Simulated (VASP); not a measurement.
Here is a VASP 6.6.1 calculation.

File INCAR:

```
ALGO = Normal
EDIFF = 1E-6
ENCUT = 500
GGA = PS
GGA_COMPAT = F
ISIF = 2
ISMEAR = 0
LASPH = T
LCHARG = F
LREAL = F
LWAVE = F
NBANDS = 12
NELM = 120
PREC = Accurate
SIGMA = 0.1
```

Contents of KPOINTS:

```
k-points
0
Gamma
  20 20 20
```

File POSCAR:

```
Cr
1.0
   -1.4071099580      1.4071099580      1.4071099580
    1.4071099580     -1.4071099580      1.4071099580
    1.4071099580      1.4071099580     -1.4071099580
Cr
1
Direct
    0.0000000000      0.0000000000      0.0000000000
```

Potentials or basis: VASP PAW PBE potentials, release 64 (Cr_pv).

Run with:

```console
$ cat potpaw_PBE.64/Cr_pv/POTCAR > POTCAR
$ mpirun -np 1 vasp_std > vasp.out
```

(1) Estimate the pressure.

(2) What does it give for the band gap on the k mesh?

## Answers

(1) -0.7 GPa.

(2) zero (bands 6 and 7 overlap by 3.55 eV).

Caveat: the PAW data sets were made with another functional, which shifts forces and pressure a little; the run has no spin polarisation.

The PBEsol single point behind this took 19 s of wall time on one MPI rank of Intel Xeon 8481C. The host was shared with other jobs, which can slow a run.
